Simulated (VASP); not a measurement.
Set up this calculation in VASP 6.6.1, as the native input.

```yaml
Task: single point
Functional: PBEsol
Potentials_or_basis: VASP PAW PBE potentials, release 64 (H, Br)
Cutoff: 500 eV
k_mesh: 6 × 6 × 4
Occupations: gaussian, width 0.02 eV
Spin: no spin polarisation
Dipole_correction: no
Further_INCAR_settings: ALGO = Normal; EDIFF = 1e-06; NBANDS = 16
```

The structure of HBr lies in POSCAR:

```
HBr
1.0
    3.2400965461     -2.6293419172      0.0000000000
    3.2400965461      2.6293419172      0.0000000000
    0.0000000000      0.0000000000      5.1792623249
H Br
2 2
Direct
    0.9602090287      0.0397909713      0.8074085450
    0.0397909713      0.9602090287      0.3074085450
    0.7604025184      0.2395974816      0.0135914550
    0.2395974816      0.7604025184      0.5135914550
```

One way to write it, as run:

INCAR

```
SYSTEM = HBr
  PREC = Accurate
  ENCUT = 500
  EDIFF = 1E-6
  ISMEAR = 0
  SIGMA = 0.02
  LREAL = .False.
  LASPH = .True.
  NELM = 120
  ALGO = Normal
  ISIF = 2
  LWAVE = .False.
  LCHARG = .True.
  GGA = PS
  LELF = .True.
  LVHAR = .True.
  NBANDS = 16
  GGA_COMPAT = .False.
```

KPOINTS

```
regular mesh
0
Gamma
  6 6 4
  0 0 0
```

Potentials or basis: VASP PAW PBE potentials, release 64 (H, Br).

Launch:

```console
$ cat potpaw_PBE.64/H/POTCAR potpaw_PBE.64/Br/POTCAR > POTCAR
$ mpirun -np 1 vasp_std > vasp.out
```

Results of the run:

The pressure is 0.1 GPa. The largest force is 0.024 eV/Å. The band gap on the k mesh is 4.73 eV.

Caveat: this functional lacks dispersion, which holds the molecules together, so the pressure and a relaxed volume are unreliable; the PAW data sets were made with another functional, which shifts forces and pressure a little.

Run time: 91 s on 1 thread of Intel Xeon 8481C, on a shared host, peak memory 0.2 GiB.
